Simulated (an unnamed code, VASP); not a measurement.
**Two plane-wave programs on Y**

```
Y
1.0
     0.00000    2.48500    2.36075
     2.48500    0.00000    2.36075
     2.48500    2.48500    0.00000
Y
1
Direct
  0.00000 0.00000 0.00000
```

Change from the starting cell: strain +0.000 along x and y, -0.050 along z, atoms carried along.

Alike in both runs: task single point; functional PBEsol; k mesh 16 × 16 × 16; occupations gaussian, width 0.15 eV; no spin polarisation.

```csv
,VASP,unnamed code
version,VASP 6.6.1,unnamed code
potentials or method,"VASP PAW PBE potentials, release 64 (Y_sv)","scalar-relativistic, plane waves, PAW"
plane-wave cutoff (eV),520,420
valence electrons in the cell,11,11
```

The unnamed code gave:

* gap on the k mesh at the Fermi level (eV): none
* pressure (GPa): 2.6
* traceless stress, the component that is largest in VASP (GPa): 1.00

What did VASP give for the same quantities?

gap on the k mesh at the Fermi level (eV): none; pressure (GPa): 2.4; traceless stress, the component that is largest in VASP (GPa): 1.01.

VASP's potentials were made for PBE, not for PBEsol. A gap of «none» marks a metal or a gap that the smearing closes. The functional is the same, so the differences come from potentials, cutoffs and numerics.

Time and hardware:

|  | VASP | unnamed code |
| --- | --- | --- |
| wall time | not given | 5.3 s |
| run on | 1 core | 1 thread |
| processor | Intel Xeon 8259CL | Arm Neoverse V1 |
| launch command | `mpirun -np 1 vasp_std > vasp.out` | `dft run input.yaml --threads 1 --pin off --max-ram 2560MiB --backend cpu --events-out ev --progress --plain --runs-dir out` |

Each time is that of a single run on a shared host, so it is rough. A time includes anything else that the run computed. The unnamed code was a development build.
